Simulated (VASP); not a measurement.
# Co: single point with revPBE+D4

The system is Co.

```xyz
2
Lattice="2.4722 0.0000 0.0000 -1.2361 2.1410 0.0000 0.0000 0.0000 3.9879" Properties=species:S:1:pos:R:3 pbc="T T T"
Co    0.0000    1.4273    2.9909
Co    1.2361    0.7137    0.9970
```

- Program: VASP 6.6.1
- Task: single point
- Functional: revPBE
- Dispersion: D4
- Potentials or basis: VASP PAW PBE potentials, release 64 (Co)
- Cutoff: 520 eV
- k mesh: 12 × 12 × 7
- Occupations: fermi-dirac, width 0.05 eV
- Spin: collinear spin, ferromagnetic start
- Starting moments: [2.0, 2.0] μB

| Item | Value |
| --- | --- |
| Pressure | -1.0 GPa |
| Net moment | 3.20 μB per cell |
| Site moments | Co +1.62 μB |
| Valence electrons inside the program's atomic spheres | Co 8.33 |
| Dispersion energy per atom | -0.750 eV |

Stress tensor (GPa, compression positive):
```
-0.91  0.00  0.00
 0.00 -0.91  0.00
 0.00  0.00 -1.03
```

Levels at points of the mesh, in eV from the Fermi level:
Spin up:
```
           k point  band 8  band 9  band 10  band 11  band 12  band 13  band 14  band 15
(0.00, 0.00, 0.00)   -1.96   -1.96    -0.81    -0.81    -0.04     6.65    22.18    25.05
(0.50, 0.00, 0.00)   -0.69   -0.57    -0.53     1.37     3.46     9.95    10.65    13.00
```
Spin down:
```tsv
k point	band 3	band 4	band 5	band 6	band 7	band 8	band 9	band 10	band 11	band 12
(0.00, 0.00, 0.00)	-1.00	-0.99	-0.99	-0.60	-0.60	-0.18	-0.18	-0.14	1.09	1.09
(0.50, 0.00, 0.00)	-3.37	-1.92	-1.17	-1.06	-0.62	1.23	1.37	1.40	2.62	4.43
```

Run time: 38 s on 1 thread of Intel(R) Xeon(R) Platinum 8488C (Sapphire Rapids), on a shared host, peak memory 0.16 GiB.

Caveat: the PAW data sets were made with another functional, which shifts forces and pressure a little.
